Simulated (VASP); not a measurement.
Wanted: the native input for a VASP 6.6.1 run.

```yaml
Task: single point
Functional: revPBE
Potentials_or_basis: VASP PAW PBE potentials, release 64 (Ni)
Cutoff: 520 eV
k_mesh: 25 × 25 × 25
Occupations: fermi-dirac, width 0.1 eV
Spin: no spin polarisation
Dipole_correction: no
Further_INCAR_settings: ALGO = Normal; EDIFF = 1e-07; NBANDS = 11
```

The structure of Ni lies in POSCAR:

```
Ni
1.0
    0.0000000000      1.7692174731      1.7692174731
    1.7692174731      0.0000000000      1.7692174731
    1.7692174731      1.7692174731      0.0000000000
Ni
1
Direct
    0.0000000000      0.0000000000      0.0000000000
```

The input as run:

INCAR

```
SYSTEM = Ni
PREC = Accurate
ENCUT = 520
EDIFF = 1E-7
ISMEAR = -1
SIGMA = 0.1
LREAL = .False.
LASPH = .True.
NELM = 60
ALGO = Normal
ISIF = 2
LWAVE = .False.
LCHARG = .False.
GGA = RE
NBANDS = 11
```

KPOINTS

```
regular mesh
0
Gamma
  25 25 25
  0 0 0
```

Potentials or basis: VASP PAW PBE potentials, release 64 (Ni).

Launch:

```sh
$ cat potpaw_PBE.64/Ni/POTCAR > POTCAR
$ mpirun -np 1 vasp_std > vasp.out
```

It gave:

- Pressure: 0.3 GPa
- Band gap on the k mesh: zero (band 5 reaches 9.20 eV, above the bottom of band 6 at 8.27 eV)

Caveat: the PAW data sets were made with another functional, which shifts forces and pressure a little; the run has no spin polarisation.

Run time: 38 s on 1 thread of Intel(R) Xeon(R) Platinum 8375C CPU @ 2.90GHz (Ice Lake), with other jobs on the host, peak memory 0.17 GiB.
